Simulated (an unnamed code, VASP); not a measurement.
**GaN in VASP and in the unnamed code**

```xyz
8
Lattice="5.1157 0.0000 0.0000 0.0000 5.1157 0.0000 0.0000 0.0000 2.7927" Properties=species:S:1:pos:R:3 pbc="T T T"
Ga    3.4236    3.4236    1.3964
Ga    0.8658    4.2499    0.6982
Ga    1.6920    1.6920    0.0000
Ga    4.2499    0.8658    2.0945
N     4.2499    4.2499    0.0000
N     1.6920    3.4236    2.0945
N     0.8658    0.8658    1.3964
N     3.4236    1.6920    0.6982
```

Alike in both runs: task relaxation of cell and atoms; functional PBE; k mesh 4 × 4 × 6; occupations gaussian, width 0.1 eV; no spin polarisation.

|  | VASP | unnamed code |
| --- | --- | --- |
| version | VASP 6.6.1 | unnamed code |
| potentials or method | VASP PAW PBE potentials, release 64 (Ga_d, N), cutoff 600 eV | scalar-relativistic, plane waves, PAW |
| valence electrons in the cell | 72 | 72 |

The unnamed code gave:

* gap on the k mesh at the Fermi level, each at its own relaxed structure (eV): 1.18
* relaxed volume (Å³/atom): 11.64
* relaxed length of the cell vector where the two differ most in proportion (Å): 3.005

Q: Estimate VASP's values.

A: gap on the k mesh at the Fermi level, each at its own relaxed structure (eV): 1.15; relaxed volume (Å³/atom): 11.69; relaxed length of the cell vector where the two differ most in proportion (Å): 3.012.

Noted on VASP's run: the volume moved by over 15 %.

How long it took:

|  | VASP | unnamed code |
| --- | --- | --- |
| wall time | not given | 81 s |
| run on | 1 core | 1 thread |
| processor | AMD EPYC 9R45 (Zen 5) | Arm Neoverse V1 |
| launch command | `mpirun -np 1 vasp_std > vasp.out` | `dft run input.yaml --threads 1 --pin off --max-ram 2560MiB --backend cpu --events-out ev --progress --plain --runs-dir out` |

Each run was timed once on a host shared with other jobs, which can slow it. The unnamed code's time covers its whole relaxation, of 8 steps. The unnamed code was a development build. These times show the scale of the cost.
